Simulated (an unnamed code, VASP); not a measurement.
# One calculation of In3PN2, two programs

File INCAR:

```
SYSTEM = In3PN2
PREC = Accurate ; ENCUT = 600
EDIFF = 1E-7 ; ISMEAR = 0
SIGMA = 0.15 ; LREAL = .FALSE.
LASPH = .TRUE. ; NELM = 120
ALGO = Normal ; ISIF = 3
LWAVE = .FALSE. ; LCHARG = .FALSE.
GGA = PE ; IBRION = 2
NSW = 36 ; EDIFFG = -0.08
GGA_COMPAT = .FALSE. ; NELMIN = 4
```

Contents of KPOINTS:

```
Automatic mesh
0
G
  3 3 2
  0 0 0
```

Contents of POSCAR:

```
In3PN2
1.0
    4.5594092400      0.0000000000      0.0000000000
   -2.2797046200      3.9485642300      0.0000000000
    0.0000000000      0.0000000000      7.2632883800
In P N
3 1 2
Direct
    0.3333333300      0.6666666700      0.6439999900
    0.6666666700      0.3333333300      0.3560000100
    0.0000000000      0.0000000000      0.5000000000
    0.0000000000      0.0000000000      0.0000000000
    0.3333333300      0.6666666700      0.2521899900
    0.6666666700      0.3333333300      0.7478100100
```

Input for the unnamed code:

```yaml
crystal:
  lattice:
    - [4.55940924, 0.0, 0.0]
    - [-2.27970462, 3.94856423, 0.0]
    - [0.0, 0.0, 7.26328838]
  atoms:
    - { symbol: In, position: [0.33333333, 0.66666667, 0.64399999] }
    - { symbol: In, position: [0.66666667, 0.33333333, 0.35600001] }
    - { symbol: In, position: [0.0, 0.0, 0.5] }
    - { symbol: P, position: [0.0, 0.0, 0.0] }
    - { symbol: "N", position: [0.33333333, 0.66666667, 0.25218999] }
    - { symbol: "N", position: [0.66666667, 0.33333333, 0.74781001] }
basis:
  ecutwfc: 420
kpoints:
  mp_grid: { grid: [3, 3, 2] }
hamiltonian:
  xc: pbe
scf:
  occupations: { method: gaussian, width: 0.15 }
  lower_state_search: "off"
output:
  forces: true
  stress: true
  eigenvalues: true
relax:
  adjacent_minimum: "off"
  f_tol: 0.08
  max_steps: 16
  cell: { stress_tol: 0.8 }
```

Change from the starting cell: species swapped into the Li3PrBi2 type (P-3m1, No. 164).

Alike in both runs: task relaxation of cell and atoms; functional PBE; k mesh 3 × 3 × 2; occupations gaussian, width 0.15 eV; no spin polarisation.

|  | VASP | unnamed code |
| --- | --- | --- |
| version | VASP 6.6.1 | unnamed code |
| potentials or method | VASP PAW PBE potentials, release 64 (In_d, P, N) | scalar-relativistic, plane waves, PAW |
| plane-wave cutoff (eV) | 600 | 420 |
| valence electrons in the cell | 54 | 54 |

|  | VASP | unnamed code | unnamed code less VASP |
| --- | --- | --- | --- |
| gap on the k mesh at the Fermi level, each at its own relaxed structure (eV) | none | none | - |
| relaxed volume (Å³/atom) | 15.86 | 15.84 | -0.016 |
| relaxed length of the cell vector where the two differ most in proportion (Å) | 3.526 | 3.524 | -0.0016 |

A gap of «none» marks a metal or a gap that the smearing closes.

The k mesh is coarse, so the values compare programs but aren't converged. Noted on VASP's run: the volume moved by over 15 %.

Cost of the runs:

|  | unnamed code | VASP |
| --- | --- | --- |
| wall time | 106 s | not given |
| run on | 1 thread | 1 core |
| processor | Intel Xeon at 2.5 GHz (Skylake/Cascade Lake) | Intel Xeon 8259CL |
| launch command | `dft run input.yaml --threads 1 --pin off --max-ram 2560MiB --backend cpu --events-out ev --progress --plain --runs-dir out` | `mpirun -np 1 vasp_std > vasp.out` |

Each run was timed once on a host shared with other jobs, which can slow it. The unnamed code's time covers its whole relaxation, of 15 steps. The unnamed code was a development build.
